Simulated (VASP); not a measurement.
# SnSO in VASP: notebook

Aim: see how the results for SnSO move with the level of theory and the settings. Levels: PBE, r2SCAN. Tasks: single point.

Program: VASP 6.6.1. These are calculated values, not measurements. Logs are shortened: lines on timing, memory, paths and dates and some standing lists are left out, and cuts for length are marked.

### Step 1. The cell of the first run

The cell holds a slab with vacuum, 3 atoms: a = 3.427 Å, b = 3.427 Å, c = 29.111 Å, α = 90.00°, β = 90.00°, γ = 120.00°.

### Step 2. Single point, PBE

The input, INCAR:

```
  ALGO = Normal
  DIPOL = 0.5 0.5 0.309
  EDIFF = 1E-6
  ENCUT = 520
  GGA = PE
  IDIPOL = 3
  ISIF = 2
  ISMEAR = 0
  LASPH = T
  LCHARG = F
  LDIPOL = T
  LREAL = F
  LWAVE = F
  NBANDS = 20
  NELM = 60
  PREC = Accurate
  SIGMA = 0.01
```

The input, KPOINTS:

```
k-points
0
Gamma
  6 6 1
```

The input, POSCAR:

```
SnSO
1.0
    3.4272658752      0.0000000000      0.0000000000
   -1.7136329376      2.9680993135      0.0000000000
    0.0000000000      0.0000000000     29.1107887816
Sn O S
1 1 1
Direct
    0.0000000000      0.0000000000      0.3160354285
    0.3333333333      0.6666666667      0.3476726641
    0.6666666667      0.3333333333      0.2637830929
```

Potentials or basis: VASP PAW PBE potentials, release 64 (Sn_d, O, S).

On the command line:

```
cat potpaw_PBE.64/Sn_d/POTCAR potpaw_PBE.64/O/POTCAR potpaw_PBE.64/S/POTCAR > POTCAR
mpirun -np 1 vasp_std > vasp.out
```

OUTCAR:

```text
EDIFF = 1E-6
   ENCUT = 520
   GGA = PE
   ISIF = 2
   ISMEAR = 0
   LASPH = T
   LREAL = F
   NELM = 60
   PREC = Accurate

 ion  position               nearest neighbor table
   1  0.000  0.000  0.316-   2 2.18   2 2.18   2 2.18   3 2.50   3 2.50   3 2.50
   2  0.333  0.667  0.348-   1 2.18   1 2.18   1 2.18
   3  0.667  0.333  0.264-   1 2.50   1 2.50   1 2.50

  LATTYP: Found a hexagonal cell.
 ALAT       =     3.4272658752
 C/A-ratio  =     8.4938810824

  Lattice vectors:

 A1 = (   3.4272658752,   0.0000000000,   0.0000000000)
 A2 = (  -1.7136329376,   2.9680993135,   0.0000000000)
 A3 = (   0.0000000000,   0.0000000000,  29.1107887816)

Analysis of symmetry for initial positions (statically):
=====================================================================
 Subroutine PRICEL returns:
 Original cell was already a primitive cell.

 Routine SETGRP: Setting up the symmetry group for a
 hexagonal supercell.

 Subroutine GETGRP returns: Found  6 space group operations
 (whereof  6 operations were pure point group operations)
 out of a pool of 24 trial point group operations.

The static configuration has the point symmetry C_3v.

Analysis of symmetry for dynamics (positions and initial velocities):
=====================================================================
 Subroutine PRICEL returns:
 Original cell was already a primitive cell.

 Routine SETGRP: Setting up the symmetry group for a
 hexagonal supercell.

 Subroutine GETGRP returns: Found  6 space group operations
 (whereof  6 operations were pure point group operations)
 out of a pool of 24 trial point group operations.

The dynamic configuration has the point symmetry C_3v.

 Subroutine INISYM returns: Found  6 space group operations
 (whereof  6 operations are pure point group operations),
 and found     1 'primitive' translations

----------------------------------------------------------------------------------------

                                     Primitive cell

  volume of cell :     296.1285

  direct lattice vectors                    reciprocal lattice vectors
     3.427265875  0.000000000  0.000000000     0.291777772  0.168457975  0.000000000
    -1.713632938  2.968099313  0.000000000     0.000000000  0.336915950  0.000000000
     0.000000000  0.000000000 29.110788782     0.000000000  0.000000000  0.034351525

[... 70 lines left out ...]
   NSW    =      0    number of steps for IOM
   IBRION =     -1    ionic relax: 0-MD 1-quasi-New 2-CG
   NFREE  =      0    steps in history (QN), initial steepest desc. (CG)
   ISIF   =      2    stress and relaxation
   ISYM   =      2    0-nonsym 1-usesym 2-fastsym
   POTIM  = 0.5000    time-step for ionic-motion
   TEBEG  =    0.0;   TEEND  =   0.0 temperature during run
   PSTRESS=    0.0 pullay stress
   NELECT =      26.0000    total number of electrons
   NUPDOWN=      -1.0000    fix difference up-down
   EMIN   =  10.00;   EMAX   =-10.00  energy-range for DOS
   EFERMI =   0.00;   METHOD = LEGACY
   ISMEAR =     0;   SIGMA  =   0.01  broadening in eV -4-tet -1-fermi 0-gaus
   EFERMI_NEDOS =   21; number of points for ismear=-14 and -15
   IALGO  =     38    algorithm
   IMIX   =      4    mixing-type and parameters
     AMIX     =   0.40;   BMIX     =  1.00
     AMIX_MAG =   1.60;   BMIX_MAG =  1.00
  volume/ion in A,a.u.               =      98.71       666.12
  Fermi-wavevector in a.u.,A,eV,Ry     =   0.727622  1.375006  7.203386  0.529434
  Thomas-Fermi vector in A             =   1.818892
   LORBIT       =      0    0 simple, 1 ext, 2 COOP (PROOUT), +10 PAW based schemes
   GGA     = PE    functional components
   LHFCALC =     F    Hartree Fock is set to
   AEXX    =    0.0000 exact exchange contribution
   IVDW    =     0    specifies the selected vdW correction
   LEPSILON=     F    determine dielectric tensor
   LRPA    =     F    only Hartree local field effects (RPA)
 non-spin polarized calculation
 Gauss-broadening in eV      SIGMA  =   0.01
  energy-cutoff  :      520.00
  volume of cell :      296.13
 maximum number of plane-waves:      8037
 NGX is ok and might be reduce to    28
   NGX = 13   NGY = 13   NGZ =109

 dipolmoment           0.000000      0.000000     -0.011775 electrons x Angstroem

 number of electron      26.0000004 magnetization

 dipolmoment           0.000000      0.000000      0.000264 electrons x Angstroem

 Free energy of the ion-electron system (eV)
  ---------------------------------------------------
  ext. energy  EPLUGINS =         0.00000000
  ---------------------------------------------------
  free energy    TOTEN  =       -15.18339153 eV

  energy without entropy =      -15.18339153  energy(sigma->0) =      -15.18339153

 E-fermi :  -4.0917     XC(G=0):  -2.1460

 val. band max:       -4.1572970250   @ k =   0.0000   0.0000   0.0000
 cond. band min:      -3.2792135854   @ k =   0.0000   0.0000   0.0000
 fundamental gap:      0.8780834396
 Fermi energy:        -4.0917341168

 k-point     1 :       0.0000    0.0000    0.0000
  band No.  band energies     occupation
      1     -25.5123      2.00000
      2     -25.4445      2.00000
      3     -25.4445      2.00000
      4     -25.3443      2.00000
      5     -25.3443      2.00000
      6     -22.4969      2.00000
[... 150 lines left out ...]
     19       5.9515      0.00000
     20       6.0520      0.00000

------------------------ aborting loop because EDIFF is reached ----------------------------------------

 vacuum level on the upper side and lower side of the slab       (xc-potential included)        -0.005        -0.010

  FORCE on cell =-STRESS in cart. coord.  units (eV):
  Direction    XX          YY          ZZ          XY          YZ          ZX
  --------------------------------------------------------------------------------------
  -------------------------------------------------------------------------------------
  Total        1.4238211      1.4238211      0.8888063      0.0000000      0.0000000      0.0000000
  in kB        7.7034595      7.7034595      4.8088088      0.0000000      0.0000000      0.0000000
  external PRESSURE =       6.7385759 kB  Pullay stress =       0.0000000 kB

 VOLUME and BASIS-vectors are now :
 -----------------------------------------------------------------------------
  energy-cutoff  :      520.00
  volume of cell :      296.13
      direct lattice vectors                 reciprocal lattice vectors
     3.427265875  0.000000000  0.000000000     0.291777772  0.168457975  0.000000000
    -1.713632938  2.968099313  0.000000000     0.000000000  0.336915950  0.000000000
     0.000000000  0.000000000 29.110788782     0.000000000  0.000000000  0.034351525

 POSITION                                       TOTAL-FORCE (eV/Angst)
 -----------------------------------------------------------------------------------
      0.00000      0.00000      9.20004         0.000000      0.000000     -0.075801
     -0.00000      1.97873     10.12103         0.000000      0.000000      0.427779
      1.71363      0.98937      7.67893        -0.000000      0.000000     -0.351977
 -----------------------------------------------------------------------------------
    total drift:                                0.000000     -0.000000     -0.000536

  FREE ENERGIE OF THE ION-ELECTRON SYSTEM (eV)
  ---------------------------------------------------
  free  energy   TOTEN  =       -15.1833915268 eV

  energy  without entropy=      -15.1833915268  energy(sigma->0) =      -15.18339153

 vacuum level on the upper side and lower side of the slab         2.090         2.085
```

Run time: 1.9 min. Hardware: 1 thread of Oxide Virtual Turin-like, shared host; peak memory 0.38 GiB.

What came out:

```
Free energy            : -15.1834 eV
Largest force          : 0.428 eV/Å
Band gap on the k mesh : 0.88 eV, direct
```

Forces on the atoms (eV/Å):
```
Sn   0.000  0.000 -0.076
O    0.000  0.000  0.428
S    0.000  0.000 -0.352
```

Caveat: spin-orbit coupling is left out, which moves the levels of the heavy elements.

### Step 3. Single point, r2SCAN

POSCAR is that of step 2.

The input, INCAR.step1:

```
SYSTEM = SnSO
ALGO = Normal
DIPOL = 0.5 0.5 0.309
EDIFF = 1E-4
ENCUT = 520
GGA = PE
IDIPOL = 3
ISMEAR = 0
LASPH = .TRUE.
LCHARG = .FALSE.
LDIPOL = .TRUE.
LREAL = .FALSE.
LWAVE = .TRUE.
NBANDS = 20
NELM = 100
PREC = Accurate
SIGMA = 0.01
```

The input, INCAR.step2:

```
SYSTEM = SnSO
ALGO = Normal
DIPOL = 0.5 0.5 0.309
EDIFF = 1E-6
ENCUT = 520
IDIPOL = 3
ISIF = 2
ISMEAR = 0
ISTART = 1
LASPH = .TRUE.
LCHARG = .FALSE.
LDIPOL = .TRUE.
LMIXTAU = .TRUE.
LREAL = .FALSE.
LWAVE = .FALSE.
METAGGA = R2SCAN
NBANDS = 20
NELM = 100
PREC = Accurate
SIGMA = 0.01
```

The input, KPOINTS:

```
k-points
0
G
  6 6 1
  0 0 0
```

Potentials or basis: VASP PAW PBE potentials, release 64 (Sn_d, O, S).

On the command line:

```
cat potpaw_PBE.64/Sn_d/POTCAR potpaw_PBE.64/O/POTCAR potpaw_PBE.64/S/POTCAR > POTCAR
cp INCAR.step1 INCAR
mpirun -np 1 vasp_std > vasp.out
cp INCAR.step2 INCAR
mpirun -np 1 vasp_std > vasp.out
```

Wall time 7.6 min (1 thread of Oxide Virtual Turin-like, shared host); peak memory 0.44 GiB.

Results (log left out):

- Free energy: -41.3163 eV
- Largest force: 0.100 eV/Å
- Band gap on the k mesh: 1.24 eV, direct

Forces on the atoms (eV/Å):
```
Sn   0.000  0.000 -0.100
O    0.000  0.000  0.081
S    0.000  0.000  0.018
```

Levels at points of the mesh, in eV from the valence-band top:
| k point | band 9 | band 10 | band 11 | band 12 | band 13 | band 14 | band 15 | band 16 | band 17 | band 18 |
| --- | --- | --- | --- | --- | --- | --- | --- | --- | --- | --- |
| (0.00, 0.00, 0.00) | -2.98 | -2.98 | -1.90 | 0.00 | 0.00 | 1.24 | 5.40 | 6.44 | 6.54 | 6.80 |
| (0.50, 0.00, 0.00) | -5.36 | -4.08 | -2.70 | -1.34 | -0.75 | 2.30 | 5.52 | 7.43 | 7.82 | 8.89 |

Caveat: the PAW data sets were made with another functional, which shifts forces and pressure a little; spin-orbit coupling is left out, which moves the levels of the heavy elements.

### Step 4. Single point, PBE, non-collinear spin, zero start, spin-orbit coupling

The input, INCAR:

```
PREC = Accurate
ENCUT = 520
EDIFF = 1E-6
ISMEAR = -1
SIGMA = 0.02
LREAL = False
LASPH = True
NELM = 150
ALGO = Normal
ISIF = 2
LWAVE = False
LCHARG = False
MAGMOM = 0 0 0 0 0 0 0 0 0
LORBIT = 11
LSORBIT = True
GGA_COMPAT = False
LORBMOM = True
LDIPOL = True
IDIPOL = 3
DIPOL = 0.5 0.5 0.309
GGA = PE
NBANDS = 39
```

The input, KPOINTS:

```
regular mesh
0
Gamma
  6 6 1
```

POSCAR is that of step 3.

On the command line:

```
cat potpaw_PBE.64/Sn_d/POTCAR potpaw_PBE.64/O/POTCAR potpaw_PBE.64/S/POTCAR > POTCAR
mpirun -np 1 vasp_ncl > vasp.out
```

Wall time 8.8 min (1 thread of Oxide Virtual Turin-like, shared host); peak memory 1.1 GiB.

Results (log left out):

| Quantity | Value |
| --- | --- |
| Free energy | -15.2250 eV |
| Largest force | 0.427 eV/Å |
| Net moment | 0.00 μB per cell |
| Valence electrons inside the program's atomic spheres | Sn 12.21; O 4.95; S 3.76 |

Forces on the atoms (eV/Å):
```
Sn   0.000  0.000 -0.075
O    0.000  0.000  0.427
S    0.000  0.000 -0.352
```

Moments on the atoms (μB; x, y, z):
```
Sn  0.00 0.00 0.00
O   0.00 0.00 0.00
S   0.00 0.00 0.00
```

### Step 5. Summary

```tsv
level	spin	smearing	gap on the mesh (eV)	largest force (eV/Å)
PBE	off	gaussian 0.01 eV	0.88	0.43
r2SCAN	off	gaussian 0.01 eV	1.24	0.10
PBE	non-collinear, zero start, SOC	fermi-dirac 0.02 eV	-	0.43
```

Alike in all rows: task single point; potentials or basis VASP PAW PBE potentials, release 64 (Sn_d, O, S); cell as given; k mesh 6 × 6 × 1; cutoff (eV) 520.

Caveats: spin-orbit coupling is left out, which moves the levels of the heavy elements (some runs); the PAW data sets were made with another functional, which shifts forces and pressure a little (some runs).

Absolute energies hang on the potentials; compare differences alone.
